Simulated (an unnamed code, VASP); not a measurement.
## Two plane-wave programs on K

```xyz
4
Lattice="4.7147 0.0000 0.0000 -2.3573 4.0830 0.0000 0.0000 0.0000 15.3228" Properties=species:S:1:pos:R:3 pbc="T T T"
K     0.0000    0.0000    0.0000
K     0.0000    0.0000    7.6614
K     0.0000    2.7220    3.8307
K     2.3573    1.3610   11.4921
```

Alike in both runs: functional PBE; k mesh 8 × 8 × 3; occupations fermi-dirac, width 0.1 eV; no spin polarisation.

The unnamed code relaxed the structure, and its values are those at the end. VASP's run is a single point on that final structure, the one shown.

|  | VASP | unnamed code |
| --- | --- | --- |
| version | VASP 6.6.1 | unnamed code |
| potentials or method | VASP PAW PBE potentials, release 64 (K_sv) | PAW with the unnamed code's default frozen-core files, scalar-relativistic |
| plane-wave cutoff (eV) | 520 | 420 |
| valence electrons in the cell | 36 | 36 |

|  | VASP | unnamed code | unnamed code less VASP |
| --- | --- | --- | --- |
| pressure (GPa) | 0.0 | 0.0 | +0.01 |

Time and hardware:

|  | unnamed code | VASP |
| --- | --- | --- |
| wall time | 10 s | not given |
| run on | 1 thread | 1 core |
| processor | Arm Neoverse V2 | Intel Xeon 6975P-C (Granite Rapids) |
| launch command | `dft run input.yaml --threads 1 --pin off --max-ram 3072MiB --backend cpu --events-out ev --progress --plain --runs-dir out` | `mpirun -np 1 vasp_std > vasp.out` |

Each run was timed once on a host shared with other jobs, which can slow it. The unnamed code's time covers its whole relaxation, of 2 steps. The unnamed code was a development build.
